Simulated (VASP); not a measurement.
# BaTiO3 (Amm2) in VASP: a series of runs

BaTiO3 is run at these levels: PBEsol; tasks: single point.

Program: VASP 6.6.1. These are calculated values, not measurements. Logs are shortened: lines on timing, memory, paths and dates and some standing lists are left out, and cuts for length are marked.

### 1 The cell of the first run

The structure is orthorhombic, space group Amm2 (No. 38). The conventional cell has a = 3.957 Å, b = 5.791 Å, c = 5.851 Å, α = 90.00°, β = 90.00°, γ = 90.00°. Within 3.7 Å of Ba (site symmetry mm2) lie 12 O at 2.77 to 3.09 Å and 8 Ti at 3.46 to 3.61 Å. Ti (site symmetry mm2) has 6 O at 1.84 to 2.29 Å within 2.4 Å. O (site symmetry mm2) has 2 Ti at 1.99 Å within 2.6 Å. Within 2.4 Å of O (site symmetry m) lie 2 Ti at 1.84 to 2.29 Å.

### 2 Single point, PBEsol (13.41 Å³/atom)

The input, INCAR:

```
SYSTEM = BaTiO3
PREC = Accurate ; ENCUT = 600
EDIFF = 1E-6 ; ISMEAR = 0
SIGMA = 0.02 ; LREAL = .FALSE.
LASPH = .TRUE. ; NELM = 120
ALGO = Normal ; ISIF = 2
LWAVE = .FALSE. ; LCHARG = .FALSE.
GGA = PS ; NBANDS = 28
GGA_COMPAT = .FALSE.
```

The input, KPOINTS:

```
regular mesh
0
G
  8 8 8
  0 0 0
```

The input, POSCAR:

```
BaTiO3
1.0
    3.9574587058      0.0000000000      0.0000000000
    0.0000000000      2.8953622386      2.9254635478
    0.0000000000     -2.8953622386      2.9254635478
Ba Ti O
1 1 3
Direct
    0.0000000000      0.0137094815      0.0137094815
    0.5000000000      0.5292841646      0.5292841646
    0.0000000000      0.4863131003      0.4863131003
    0.5000000000      0.4933244484      0.9742488050
    0.5000000000      0.9742488050      0.4933244484
```

Potentials or basis: VASP PAW PBE potentials, release 64 (Ba_sv, Ti_sv, O).

Started as:

```console
cat potpaw_PBE.64/Ba_sv/POTCAR potpaw_PBE.64/Ti_sv/POTCAR potpaw_PBE.64/O/POTCAR > POTCAR
mpirun -np 1 vasp_std > vasp.out
```

OUTCAR:

```text
SYSTEM = BaTiO3
   PREC = Accurate
   ENCUT = 600
   EDIFF = 1E-6
   ISMEAR = 0
   LREAL = .FALSE.
   LASPH = .TRUE.
   NELM = 120
   ISIF = 2
   GGA = PS

 ion  position               nearest neighbor table
   1  0.000  0.014  0.014-   3 2.77   4 2.80   5 2.80   4 2.80   5 2.80   3 2.90   3 2.90   5 2.92
                             4 2.92   5 2.92   4 2.92   3 3.09   2 3.46   2 3.46   2 3.51   2 3.51
   2  0.500  0.529  0.529-   4 1.84   5 1.84   3 1.99   3 1.99   5 2.29   4 2.29   1 3.46   1 3.46
                             1 3.51   1 3.51   1 3.51   1 3.51   1 3.61   1 3.61
   3  0.000  0.486  0.486-   2 1.99   2 1.99   1 2.77   1 2.90   1 2.90   1 3.09
   4  0.500  0.493  0.974-   2 1.84   2 2.29   1 2.80   1 2.80   1 2.92   1 2.92
   5  0.500  0.974  0.493-   2 1.84   2 2.29   1 2.80   1 2.80   1 2.92   1 2.92

  LATTYP: Found a base centered orthorhombic cell.
 ALAT       =     5.7907244772
 B/A-ratio  =     1.0103963880
 C/A-ratio  =     0.6834134004

  Lattice vectors:

 A1 = (   0.0000000000,   2.8953622386,  -2.9254635478)
 A2 = (   0.0000000000,   2.8953622386,   2.9254635478)
 A3 = (   3.9574587058,   0.0000000000,   0.0000000000)

Analysis of symmetry for initial positions (statically):
=====================================================================
 Subroutine PRICEL returns:
 Original cell was already a primitive cell.

 Routine SETGRP: Setting up the symmetry group for a
 base centered orthorhombic supercell.

 Subroutine GETGRP returns: Found  4 space group operations
 (whereof  4 operations were pure point group operations)
 out of a pool of  8 trial point group operations.

The static configuration has the point symmetry C_2v.

Analysis of symmetry for dynamics (positions and initial velocities):
=====================================================================
 Subroutine PRICEL returns:
 Original cell was already a primitive cell.

 Routine SETGRP: Setting up the symmetry group for a
 base centered orthorhombic supercell.

 Subroutine GETGRP returns: Found  4 space group operations
 (whereof  4 operations were pure point group operations)
 out of a pool of  8 trial point group operations.

The dynamic configuration has the point symmetry C_2v.

 Subroutine INISYM returns: Found  4 space group operations
 (whereof  4 operations are pure point group operations),
 and found     1 'primitive' translations

[... 100 lines left out ...]
   EDIFF  = 0.1E-05   stopping-criterion for ELM
   LREAL  =      F    real-space projection
   EDIFFG = 0.1E-04   stopping-criterion for IOM
   NSW    =      0    number of steps for IOM
   IBRION =     -1    ionic relax: 0-MD 1-quasi-New 2-CG
   NFREE  =      0    steps in history (QN), initial steepest desc. (CG)
   ISIF   =      2    stress and relaxation
   ISYM   =      2    0-nonsym 1-usesym 2-fastsym
   POTIM  = 0.5000    time-step for ionic-motion
   TEBEG  =    0.0;   TEEND  =   0.0 temperature during run
   PSTRESS=    0.0 pullay stress
   NELECT =      40.0000    total number of electrons
   NUPDOWN=      -1.0000    fix difference up-down
   EMIN   =  10.00;   EMAX   =-10.00  energy-range for DOS
   EFERMI =   0.00;   METHOD = LEGACY
   ISMEAR =     0;   SIGMA  =   0.02  broadening in eV -4-tet -1-fermi 0-gaus
   EFERMI_NEDOS =   21; number of points for ismear=-14 and -15
   IALGO  =     38    algorithm
   IMIX   =      4    mixing-type and parameters
     AMIX     =   0.40;   BMIX     =  1.00
     AMIX_MAG =   1.60;   BMIX_MAG =  1.00
  volume/ion in A,a.u.               =      13.41        90.48
  Fermi-wavevector in a.u.,A,eV,Ry     =   1.378204  2.604428 25.843535  1.899446
  Thomas-Fermi vector in A             =   2.503287
   LORBIT       =      0    0 simple, 1 ext, 2 COOP (PROOUT), +10 PAW based schemes
   GGA     = PS    functional components
   LHFCALC =     F    Hartree Fock is set to
   AEXX    =    0.0000 exact exchange contribution
   IVDW    =     0    specifies the selected vdW correction
   LEPSILON=     F    determine dielectric tensor
   LRPA    =     F    only Hartree local field effects (RPA)
 non-spin polarized calculation
 Gauss-broadening in eV      SIGMA  =   0.02
  energy-cutoff  :      600.00
  volume of cell :       67.04
 maximum number of plane-waves:      2260
 NGX is ok and might be reduce to    32

 number of electron      39.9999992 magnetization

 Free energy of the ion-electron system (eV)
  ---------------------------------------------------
  ext. energy  EPLUGINS =         0.00000000
  ---------------------------------------------------
  free energy    TOTEN  =       -41.97567669 eV

  energy without entropy =      -41.97567669  energy(sigma->0) =      -41.97567669

 E-fermi :   3.4485     XC(G=0): -11.2502

 val. band max:        3.3448367300   @ k =   0.5000   0.5000   0.5000
 cond. band min:       5.7315867190   @ k =   0.0000   0.0000   0.0000
 fundamental gap:      2.3867499890
 Fermi energy:         3.4484534622

 k-point     1 :       0.0000    0.0000    0.0000
  band No.  band energies     occupation
      1     -52.7184      2.00000
      2     -29.1279      2.00000
      3     -29.1225      2.00000
      4     -29.0273      2.00000
      5     -21.5864      2.00000
      6     -13.3547      2.00000
[... 733 lines left out ...]
     27      11.1477      0.00000
     28      12.4383      0.00000

 [... further k-points ...]

------------------------ aborting loop because EDIFF is reached ----------------------------------------

  FORCE on cell =-STRESS in cart. coord.  units (eV):
  Direction    XX          YY          ZZ          XY          YZ          ZX
  --------------------------------------------------------------------------------------
  -------------------------------------------------------------------------------------
  Total       -1.5856744     -1.5425029     -1.5921559      0.0000000      0.0000000      0.0000000
  in kB      -37.8948868    -36.8631613    -38.0497829      0.0000000      0.0000000      0.0000000
  external PRESSURE =     -37.6026103 kB  Pullay stress =       0.0000000 kB

 VOLUME and BASIS-vectors are now :
 -----------------------------------------------------------------------------
  energy-cutoff  :      600.00
  volume of cell :       67.04
      direct lattice vectors                 reciprocal lattice vectors
     3.957458706  0.000000000  0.000000000     0.252687412  0.000000000  0.000000000
     0.000000000  2.895362239  2.925463548     0.000000000  0.172689964  0.170913085
     0.000000000 -2.895362239  2.925463548     0.000000000 -0.172689964  0.170913085

 POSITION                                       TOTAL-FORCE (eV/Angst)
 -----------------------------------------------------------------------------------
      0.00000      0.00000      0.08021         0.000000      0.000000     -0.059662
      1.97873      0.00000      3.09680         0.000000      0.000000     -0.088096
      0.00000      0.00000      2.84538         0.000000      0.000000      0.020949
      1.97873     -1.39245      4.29333         0.000000     -0.040431      0.063404
      1.97873      1.39245      4.29333         0.000000      0.040431      0.063404
 -----------------------------------------------------------------------------------
    total drift:                                0.000000      0.000001     -0.000001

  FREE ENERGIE OF THE ION-ELECTRON SYSTEM (eV)
  ---------------------------------------------------
  free  energy   TOTEN  =       -41.9756766854 eV

  energy  without entropy=      -41.9756766854  energy(sigma->0) =      -41.97567669
```

It took 6.6 min on 1 thread of Oxide Virtual Turin-like, shared host; peak memory 0.34 GiB.

Results:

| Property | Result |
| --- | --- |
| Free energy | -41.9757 eV |
| Pressure | -3.8 GPa |
| Largest force | 0.088 eV/Å |
| Band gap on the k mesh | 2.39 eV (least direct gap 2.96 eV) |

Forces on the atoms (eV/Å):
```
Ba   0.000  0.000 -0.060
Ti   0.000  0.000 -0.088
O    0.000  0.000  0.021
O    0.000 -0.040  0.063
O    0.000  0.040  0.063
```

Caveat: the cell stands under tension; the PAW data sets were made with another functional, which shifts forces and pressure a little; spin-orbit coupling is left out, which moves the levels of the heavy elements. A k mesh can miss the band edges.

### 3 Single point, PBEsol (13.79 Å³/atom)

This run uses another cell than the first one, of 13.79 Å³/atom.

The input, INCAR:

```
ALGO = Normal
EDIFF = 1E-6
ENCUT = 600
GGA = PS
GGA_COMPAT = False
ISIF = 2
ISMEAR = 0
LASPH = True
LCHARG = False
LREAL = False
LWAVE = False
NBANDS = 28
NELM = 120
PREC = Accurate
SIGMA = 0.02
```

The input, KPOINTS:

```
k-points
0
Gamma
  8 8 8
```

The input, POSCAR:

```
BaTiO3
1.0
    3.9468863080      0.0000000000      0.0000000000
    0.0000000000      2.9337504573      2.9768491997
    0.0000000000     -2.9337504573      2.9768491997
Ba Ti O
1 1 3
Direct
    0.0000000000      0.0178756549      0.0178756549
    0.5000000000      0.5335634695      0.5335634695
    0.0000000000      0.4831077528      0.4831077528
    0.5000000000      0.4936544900      0.9686786325
    0.5000000000      0.9686786325      0.4936544900
```

Potentials or basis: VASP PAW PBE potentials, release 64 (Ba_sv, Ti_sv, O).

Started as:

```console
cat potpaw_PBE.64/Ba_sv/POTCAR potpaw_PBE.64/Ti_sv/POTCAR potpaw_PBE.64/O/POTCAR > POTCAR
mpirun -np 1 vasp_std > vasp.out
```

OUTCAR:

```text
EDIFF = 1E-6
   ENCUT = 600
   GGA = PS
   ISIF = 2
   ISMEAR = 0
   LASPH = True
   LREAL = False
   NELM = 120
   PREC = Accurate

 ion  position               nearest neighbor table
   1  0.000  0.018  0.018-   3 2.77   4 2.81   5 2.81   4 2.81   5 2.81   3 2.94   3 2.94   5 2.96
                             4 2.96   5 2.96   4 2.96   3 3.18   2 3.49   2 3.49   2 3.54   2 3.54
   2  0.500  0.534  0.534-   4 1.82   5 1.82   3 2.00   3 2.00   5 2.37   4 2.37   1 3.49   1 3.49
                             1 3.54   1 3.54   1 3.54   1 3.54   1 3.65   1 3.65
   3  0.000  0.483  0.483-   2 2.00   2 2.00   1 2.77   1 2.94   1 2.94   1 3.18
   4  0.500  0.494  0.969-   2 1.82   2 2.37   1 2.81   1 2.81   1 2.96   1 2.96
   5  0.500  0.969  0.494-   2 1.82   2 2.37   1 2.81   1 2.81   1 2.96   1 2.96

  LATTYP: Found a base centered orthorhombic cell.
 ALAT       =     5.8675009146
 B/A-ratio  =     1.0146906641
 C/A-ratio  =     0.6726690571

  Lattice vectors:

 A1 = (   0.0000000000,   2.9337504573,  -2.9768491997)
 A2 = (   0.0000000000,   2.9337504573,   2.9768491997)
 A3 = (   3.9468863080,   0.0000000000,   0.0000000000)

Analysis of symmetry for initial positions (statically):
=====================================================================
 Subroutine PRICEL returns:
 Original cell was already a primitive cell.

 Routine SETGRP: Setting up the symmetry group for a
 base centered orthorhombic supercell.

 Subroutine GETGRP returns: Found  4 space group operations
 (whereof  4 operations were pure point group operations)
 out of a pool of  8 trial point group operations.

The static configuration has the point symmetry C_2v.

Analysis of symmetry for dynamics (positions and initial velocities):
=====================================================================
 Subroutine PRICEL returns:
 Original cell was already a primitive cell.

 Routine SETGRP: Setting up the symmetry group for a
 base centered orthorhombic supercell.

[... 132 lines left out ...]
  Fermi-wavevector in a.u.,A,eV,Ry     =   1.365442  2.580311 25.367139  1.864432
  Thomas-Fermi vector in A             =   2.491670
   LORBIT       =      0    0 simple, 1 ext, 2 COOP (PROOUT), +10 PAW based schemes
   GGA     = PS    functional components
   LHFCALC =     F    Hartree Fock is set to
   AEXX    =    0.0000 exact exchange contribution
   IVDW    =     0    specifies the selected vdW correction
   LEPSILON=     F    determine dielectric tensor
   LRPA    =     F    only Hartree local field effects (RPA)
 non-spin polarized calculation
 Gauss-broadening in eV      SIGMA  =   0.02
  energy-cutoff  :      600.00
  volume of cell :       68.94
 maximum number of plane-waves:      2331
 NGX is ok and might be reduce to    32

 number of electron      39.9999993 magnetization

 Free energy of the ion-electron system (eV)
  ---------------------------------------------------
  ext. energy  EPLUGINS =         0.00000000
  ---------------------------------------------------
  free energy    TOTEN  =       -41.91556798 eV

  energy without entropy =      -41.91556798  energy(sigma->0) =      -41.91556798

 E-fermi :   3.2665     XC(G=0): -11.0920

 val. band max:        3.1376517413   @ k =   0.5000   0.5000   0.5000
 cond. band min:       5.6935251791   @ k =   0.0000   0.0000   0.0000
 fundamental gap:      2.5558734379
 Fermi energy:         3.2665232793

 k-point     1 :       0.0000    0.0000    0.0000
  band No.  band energies     occupation
      1     -52.8822      2.00000
      2     -29.3083      2.00000
      3     -29.3037      2.00000
      4     -29.1805      2.00000
      5     -21.8897      2.00000
      6     -13.4947      2.00000
[... 733 lines left out ...]
     27      10.8325      0.00000
     28      11.9701      0.00000

 [... further k-points ...]

------------------------ aborting loop because EDIFF is reached ----------------------------------------

  FORCE on cell =-STRESS in cart. coord.  units (eV):
  Direction    XX          YY          ZZ          XY          YZ          ZX
  --------------------------------------------------------------------------------------
  -------------------------------------------------------------------------------------
  Total       -2.4049633     -2.3725946     -2.4128135      0.0000000      0.0000000      0.0000000
  in kB      -55.8926133    -55.1403479    -56.0750572      0.0000000      0.0000000      0.0000000
  external PRESSURE =     -55.7026728 kB  Pullay stress =       0.0000000 kB

 VOLUME and BASIS-vectors are now :
 -----------------------------------------------------------------------------
  energy-cutoff  :      600.00
  volume of cell :       68.94
      direct lattice vectors                 reciprocal lattice vectors
     3.946886308  0.000000000  0.000000000     0.253364278  0.000000000  0.000000000
     0.000000000  2.933750457  2.976849200     0.000000000  0.170430310  0.167962825
     0.000000000 -2.933750457  2.976849200     0.000000000 -0.170430310  0.167962825

 POSITION                                       TOTAL-FORCE (eV/Angst)
 -----------------------------------------------------------------------------------
      0.00000      0.00000      0.10643         0.000000      0.000000     -0.066838
      1.97344      0.00000      3.17668         0.000000      0.000000     -0.106236
      0.00000      0.00000      2.87628         0.000000      0.000000      0.021815
      1.97344     -1.39360      4.35315         0.000000     -0.051675      0.075629
      1.97344      1.39360      4.35315         0.000000      0.051675      0.075629
 -----------------------------------------------------------------------------------
    total drift:                                0.000000     -0.000001      0.001019

  FREE ENERGIE OF THE ION-ELECTRON SYSTEM (eV)
  ---------------------------------------------------
  free  energy   TOTEN  =       -41.9155679771 eV

  energy  without entropy=      -41.9155679771  energy(sigma->0) =      -41.91556798
```

OSZICAR:

```text
N       E                     dE             d eps       ncg     rms          rms(c)
DAV:   1     0.461546533066E+03    0.46155E+03   -0.22390E+04  5880   0.169E+03
DAV:   2    -0.487591671480E+00   -0.46203E+03   -0.43993E+03  6668   0.448E+02
DAV:   3    -0.491509536262E+02   -0.48663E+02   -0.48187E+02  8068   0.141E+02
DAV:   4    -0.516232029338E+02   -0.24722E+01   -0.24663E+01  9128   0.276E+01
DAV:   5    -0.516916738658E+02   -0.68471E-01   -0.68461E-01  7964   0.361E+00    0.234E+01
DAV:   6    -0.423041452477E+02    0.93875E+01   -0.52539E+01  9048   0.668E+01    0.105E+01
DAV:   7    -0.421558054075E+02    0.14834E+00   -0.12490E+01  8236   0.263E+01    0.747E+00
DAV:   8    -0.419218812838E+02    0.23392E+00   -0.68845E-01  7224   0.804E+00    0.353E+00
DAV:   9    -0.419457630254E+02   -0.23882E-01   -0.36239E-01  8888   0.525E+00    0.166E+00
DAV:  10    -0.419187867654E+02    0.26976E-01   -0.15486E-01  7316   0.398E+00    0.530E-01
DAV:  11    -0.419159067464E+02    0.28800E-02   -0.13296E-02  8804   0.817E-01    0.159E-01
DAV:  12    -0.419155571996E+02    0.34955E-03   -0.17917E-03  7264   0.338E-01    0.448E-02
DAV:  13    -0.419155781448E+02   -0.20945E-04   -0.18097E-04  7676   0.101E-01    0.355E-02
DAV:  14    -0.419155673293E+02    0.10816E-04   -0.52169E-05  8324   0.680E-02    0.764E-03
DAV:  15    -0.419155679771E+02   -0.64776E-06   -0.60565E-06  7796   0.165E-02
   1 F= -.41915568E+02 E0= -.41915568E+02  d E =-.204840E-22
```

It took 7.5 min on 1 thread of Oxide Virtual Turin-like, shared host; peak memory 0.34 GiB.

Results:

```yaml
Free_energy: -41.9156 eV
Pressure: -5.6 GPa
Largest_force: 0.106 eV/Å
Band_gap_on_the_k_mesh: 2.56 eV (least direct gap 3.22 eV)
```

Forces on the atoms (eV/Å):
```
Ba   0.000  0.000 -0.067
Ti   0.000  0.000 -0.106
O    0.000  0.000  0.022
O    0.000 -0.052  0.076
O    0.000  0.052  0.076
```

Caveat: the cell stands under tension; the PAW data sets were made with another functional, which shifts forces and pressure a little; spin-orbit coupling is left out, which moves the levels of the heavy elements.
